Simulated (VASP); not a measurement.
# Ge (Fd-3m) in VASP: a series of runs, part 2 of 2

VASP 6.6.1. The steps go on from the part before.

### Step 5. Relaxation of cell and atoms, RPBE+D3(BJ)

INCAR reads:

```
SYSTEM = Ge
PREC     = Accurate       ! precision mode
ENCUT    = 600            ! plane-wave cutoff, eV
EDIFF    = 1E-6           ! SCF threshold, eV
ISMEAR   = -1             ! smearing method
SIGMA    = 0.05           ! smearing width, eV
LREAL    = .FALSE.        ! projectors in reciprocal space
LASPH    = .TRUE.         ! aspherical terms in the spheres
NELM     = 80             ! most SCF steps
ALGO     = Normal         ! electronic algorithm
ISIF     = 3              ! what is computed and relaxed
LWAVE    = .FALSE.        ! write WAVECAR
LCHARG   = .FALSE.        ! write CHGCAR
GGA      = RP             ! functional
IVDW     = 12             ! dispersion correction
IBRION   = 2              ! ionic algorithm
NSW      = 80             ! ionic steps
EDIFFG   = -0.005         ! ionic threshold
```

KPOINTS reads:

```
Automatic mesh
0
G
  8 8 8
  0 0 0
```

POSCAR reads:

```
Ge
1.0
    0.0000000000      2.8289100000      2.8289100000
    2.8289100000      0.0000000000      2.8289100000
    2.8289100000      2.8289100000      0.0000000000
Ge
2
Direct
    0.7500000000      0.7500000000      0.7500000000
    0.5000000000      0.5000000000      0.5000000000
```

Potentials or basis: VASP PAW PBE potentials, release 64 (Ge_d).

On the command line:

```
$ cat potpaw_PBE.64/Ge_d/POTCAR > POTCAR
$ mpirun -np 1 vasp_std > vasp.out
```

OUTCAR:

```text
SYSTEM = Ge
   PREC = Accurate
   ENCUT = 600
   EDIFF = 1E-6
   ISMEAR = -1
   LREAL = .FALSE.
   LASPH = .TRUE.
   NELM = 80
   ISIF = 3
   GGA = RP
   IVDW = 12
   IBRION = 2
   NSW = 80
   EDIFFG = -0.005
 IVDW          = 12

 ion  position               nearest neighbor table
   1  0.750  0.750  0.750-   2 2.45   2 2.45   2 2.45   2 2.45
   2  0.500  0.500  0.500-   1 2.45   1 2.45   1 2.45   1 2.45

  LATTYP: Found a face centered cubic cell.
 ALAT       =     5.6578200000

  Lattice vectors:

 A1 = (   0.0000000000,   2.8289100000,   2.8289100000)
 A2 = (   2.8289100000,   0.0000000000,   2.8289100000)
 A3 = (   2.8289100000,   2.8289100000,   0.0000000000)

Analysis of symmetry for initial positions (statically):
=====================================================================
 Subroutine PRICEL returns:
 Original cell was already a primitive cell.

 Routine SETGRP: Setting up the symmetry group for a
 face centered cubic supercell.

 Subroutine GETGRP returns: Found 48 space group operations
 (whereof 24 operations were pure point group operations)
 out of a pool of 48 trial point group operations.

The static configuration has the point symmetry T_d .
 The point group associated with its full space group is O_h .

Analysis of symmetry for dynamics (positions and initial velocities):
=====================================================================
 Subroutine PRICEL returns:
 Original cell was already a primitive cell.

 Routine SETGRP: Setting up the symmetry group for a
 face centered cubic supercell.

 Subroutine GETGRP returns: Found 48 space group operations
 (whereof 24 operations were pure point group operations)
 out of a pool of 48 trial point group operations.

The dynamic configuration has the point symmetry T_d .
 The point group associated with its full space group is O_h .

 Subroutine INISYM returns: Found 48 space group operations
 (whereof 24 operations are pure point group operations),
 and found     1 'primitive' translations

[... 111 lines left out ...]
   IALGO  =     38    algorithm
   IMIX   =      4    mixing-type and parameters
     AMIX     =   0.40;   BMIX     =  1.00
     AMIX_MAG =   1.60;   BMIX_MAG =  1.00
  volume/ion in A,a.u.               =      22.64       152.78
  Fermi-wavevector in a.u.,A,eV,Ry     =   1.394756  2.635708 26.468033  1.945346
  Thomas-Fermi vector in A             =   2.518275
   LORBIT       =      0    0 simple, 1 ext, 2 COOP (PROOUT), +10 PAW based schemes
   GGA     = RP    functional components
   LHFCALC =     F    Hartree Fock is set to
   AEXX    =    0.0000 exact exchange contribution
   IVDW    =    12    specifies the selected vdW correction
   LEPSILON=     F    determine dielectric tensor
   LRPA    =     F    only Hartree local field effects (RPA)
 conjugate gradient relaxation of ions
 non-spin polarized calculation
  energy-cutoff  :      600.00
  volume of cell :       45.28
 maximum number of plane-waves:      1540
   NGX = 15   NGY = 15   NGZ = 15

--------------------------------------- Ionic step        1  -------------------------------------------

 number of electron      28.0000013 magnetization

 Free energy of the ion-electron system (eV)
  ---------------------------------------------------
  ext. energy  EPLUGINS =         0.00000000
  ---------------------------------------------------
  free energy    TOTEN  =        -8.29816405 eV

  energy without entropy =       -8.29768881  energy(sigma->0) =       -8.29792643

 E-fermi :   5.1991     XC(G=0):  -9.7488

 val. band max:        5.1036883192   @ k =   0.0000   0.0000   0.0000
 cond. band min:       5.2537599301   @ k =   0.0000   0.0000   0.0000
 fundamental gap:      0.1500716110
 Fermi energy:         5.1991164812

 k-point     1 :       0.0000    0.0000    0.0000
  band No.  band energies     occupation
      1     -19.7363      2.00000
      2     -19.7363      2.00000
      3     -19.7363      2.00000
      4     -19.7006      2.00000
      5     -19.7006      2.00000
      6     -19.4909      2.00000
[... 608 lines left out ...]
  FREE ENERGIE OF THE ION-ELECTRON SYSTEM (eV)
  ---------------------------------------------------
  free  energy   TOTEN  =       -10.8741085135 eV

  energy  without entropy=      -10.8740247874  energy(sigma->0) =      -10.87406665

[... ionic steps 4 to 12 ...]

--------------------------------------- Ionic step       13  -------------------------------------------

 number of electron      27.9999984 magnetization

------------------------ aborting loop because EDIFF is reached ----------------------------------------
[... 75 lines left out ...]
--------------------------------------- Ionic step       15  -------------------------------------------

 number of electron      27.9999984 magnetization

 Free energy of the ion-electron system (eV)
  ---------------------------------------------------
  ext. energy  EPLUGINS =         0.00000000
  ---------------------------------------------------
  free energy    TOTEN  =        -8.15066732 eV

  energy without entropy =       -8.15058179  energy(sigma->0) =       -8.15062456

 E-fermi :   5.9921     XC(G=0): -10.0751

 val. band max:        5.7711701474   @ k =   0.0000   0.0000   0.0000
 cond. band min:       6.2475267902   @ k =   0.5000   0.0000   0.0000
 fundamental gap:      0.4763566427
 Fermi energy:         5.9921304146

 k-point     1 :       0.0000    0.0000    0.0000
  band No.  band energies     occupation
      1     -19.1762      2.00000
      2     -19.1762      2.00000
      3     -19.1762      2.00000
      4     -19.1350      2.00000
      5     -19.1350      2.00000
      6     -18.8871      2.00000
[... 528 lines left out ...]
  FREE ENERGIE OF THE ION-ELECTRON SYSTEM (eV)
  ---------------------------------------------------
  free  energy   TOTEN  =       -10.8740759906 eV

  energy  without entropy=      -10.8739904639  energy(sigma->0) =      -10.87403323

 reached required accuracy - stopping structural energy minimisation
```

It took 4.6 min on 1 thread of AMD EPYC 7R13, shared host; peak memory 0.17 GiB.

Results:

| Property | Result |
| --- | --- |
| Free energy | -10.8741 eV |
| Relaxed volume | 21.19 Å³/atom |
| Relaxed cell | a = 3.914 Å, b = 3.914 Å, c = 3.914 Å, α = 60.00°, β = 60.00°, γ = 60.00° |
| Space group after relaxing (to 0.05 Å) | Fd-3m (No. 227) |
| Energy gained by relaxing | 21.8 meV/atom |
| Ionic steps | 15 |
| Pressure after relaxing | 0.0 GPa |
| Band gap on the k mesh | 0.48 eV, indirect (least direct gap 0.77 eV) |
| Dispersion energy per atom | -1.362 eV |

The path:
```csv
step,energy change (eV),largest force (eV/Å),pressure (GPa),volume (Å³)
1,0.0000,0.0000,-4.42,45.28
2,-0.0376,0.0000,2.11,41.31
3,-0.0436,0.0000,0.34,42.32
4,-0.0434,0.0000,-0.36,42.52
5,-0.0436,0.0000,-0.20,42.42
6,-0.0436,0.0000,-0.13,42.41
7,-0.0436,0.0000,-0.28,42.40
8,-0.0436,0.0000,-0.16,42.40
9,-0.0436,0.0000,-0.16,42.40
10,-0.0436,0.0000,-0.17,42.40
11,-0.0436,0.0000,-0.18,42.40
12,-0.0436,0.0000,-0.04,42.39
13,-0.0436,0.0000,-0.13,42.39
14,-0.0436,0.0000,-0.18,42.39
15,-0.0436,0.0000,0.01,42.39
```

Final structure:
```
Ge
1.0
     0.00000    2.76735    2.76735
     2.76735    0.00000    2.76735
     2.76735    2.76735    0.00000
Ge
2
Direct
  0.75000 0.75000 0.75000
  0.50000 0.50000 0.50000
```

Caveat: the PAW data sets were made with another functional, which shifts forces and pressure a little.

### Step 6. Relaxation of cell and atoms, revPBE+D4

INCAR reads:

```
SYSTEM = Ge
PREC = Accurate
ENCUT = 600
EDIFF = 1E-6
ISMEAR = -1
SIGMA = 0.05
LREAL = .FALSE.
LASPH = .TRUE.
NELM = 60
ALGO = Normal
ISIF = 3
LWAVE = .FALSE.
LCHARG = .FALSE.
GGA = RE
IVDW = 13
IBRION = 2
NSW = 80
EDIFFG = -0.01
```

KPOINTS is that of step 5.

POSCAR is that of step 5.

Potentials or basis: VASP PAW PBE potentials, release 64 (Ge_d).

On the command line:

```
$ cat potpaw_PBE.64/Ge_d/POTCAR > POTCAR
$ mpirun -np 1 vasp_std > vasp.out
```

It took 2.4 min on 1 thread of AMD EPYC 7R13, shared host; peak memory 0.16 GiB.

It converged, with:

| Item | Value |
| --- | --- |
| Free energy | -9.4909 eV |
| Relaxed volume | 22.95 Å³/atom |
| Relaxed cell | a = 4.019 Å, b = 4.019 Å, c = 4.019 Å, α = 60.00°, β = 60.00°, γ = 60.00° |
| Space group after relaxing (to 0.05 Å) | Fd-3m (No. 227) |
| Energy gained by relaxing | 0.7 meV/atom |
| Ionic steps | 5 |
| Pressure after relaxing | 0.0 GPa |
| Band gap on the k mesh | zero (filled and empty bands touch) |
| Dispersion energy per atom | -0.532 eV |

The path:
| step | energy change (eV) | largest force (eV/Å) | pressure (GPa) | volume (Å³) |
| --- | --- | --- | --- | --- |
| 1 | 0.0000 | 0.0000 | 0.73 | 45.28 |
| 2 | -0.0013 | 0.0000 | 0.09 | 45.95 |
| 3 | -0.0011 | 0.0000 | -0.45 | 46.05 |
| 4 | -0.0013 | 0.0000 | -0.08 | 45.97 |
| 5 | -0.0013 | 0.0000 | 0.01 | 45.90 |

Final structure:
```yaml
crystal:
  lattice:
    - [0.00000, 2.84175, 2.84175]
    - [2.84175, 0.00000, 2.84175]
    - [2.84175, 2.84175, 0.00000]
  atoms:
    - { symbol: Ge, position: [0.75000, 0.75000, 0.75000] }
    - { symbol: Ge, position: [0.50000, 0.50000, 0.50000] }
```

Levels at points of the mesh, in eV from the Fermi level:
| k point | band 12 | band 13 | band 14 | band 15 | band 16 | band 17 |
| --- | --- | --- | --- | --- | --- | --- |
| (0.00, 0.00, 0.00) | -0.05 | -0.04 | -0.04 | -0.04 | 2.51 | 2.51 |
| (0.50, 0.00, 0.00) | -7.55 | -1.43 | -1.43 | 0.16 | 3.71 | 3.71 |
| (0.50, 0.50, 0.00) | -8.85 | -3.07 | -3.07 | 0.78 | 0.78 | 9.40 |

Caveat: the PAW data sets were made with another functional, which shifts forces and pressure a little; pairwise dispersion overbinds metals, which lowers pressure and volume.

### Step 7. The runs side by side

```tsv
task	level	cell	cutoff (eV)	smearing	gap on the mesh (eV)	pressure (GPa)	relaxed volume (Å³/atom)
single point	PBE	a = 4.001 Å, angles 60.0°, 2 atoms	520	gaussian 0.024 eV	0.03	3.5	-
single point	revPBE+D4	a = 4.018 Å, angles 60.0°, 2 atoms	520	fermi-dirac 0.05 eV	-	-0.2	-
single point	RPBE+D4	a = 4.011 Å, angles 60.0°, 2 atoms	520	fermi-dirac 0.05 eV	0.08	-0.2	-
relaxation of cell and atoms	RPBE+D3(BJ)	relaxed from a = 4.001 Å, angles 60.0°, 2 atoms	600	fermi-dirac 0.05 eV	0.48	0.0	21.19
relaxation of cell and atoms	revPBE+D4	relaxed from a = 4.001 Å, angles 60.0°, 2 atoms	600	fermi-dirac 0.05 eV	none	0.0	22.95
```

Alike in all rows: potentials or basis VASP PAW PBE potentials, release 64 (Ge_d); no spin polarisation; k mesh 8 × 8 × 8.

Caveats: the PAW data sets were made with another functional, which shifts forces and pressure a little (some runs); pairwise dispersion overbinds metals, which lowers pressure and volume (some runs).

Total energies depend on the potentials used, so only differences within one code and one set of settings carry meaning.

### Step 8. How close it comes

Step 4. Measured gap of Ge: 0.744 eV (indirect; 0 K; “Temperature-dependent photoluminescence in Ge: experiment and theory”, 2020, arxiv:2003.00143). This calculation gives 0.08 eV (-0.67 eV). 3 values of this kind are on record (0.666 to 0.807 eV); this one was drawn at random among those near their median. Spin-orbit coupling on Ge is left out. The value is that of RPBE+D4 on a finite k mesh, which can miss the band edges, without temperature or zero-point motion. Semilocal functionals fall short of measured gaps as a rule.

Step 5. The cell as given is a measured one (22.64 Å³/atom); RPBE+D3(BJ) puts the equilibrium volume -6.4 % from it, thermal expansion not counted.

Step 6. The cell as given is a measured one (22.64 Å³/atom); revPBE+D4 puts the equilibrium volume +1.4 % from it, thermal expansion not counted.
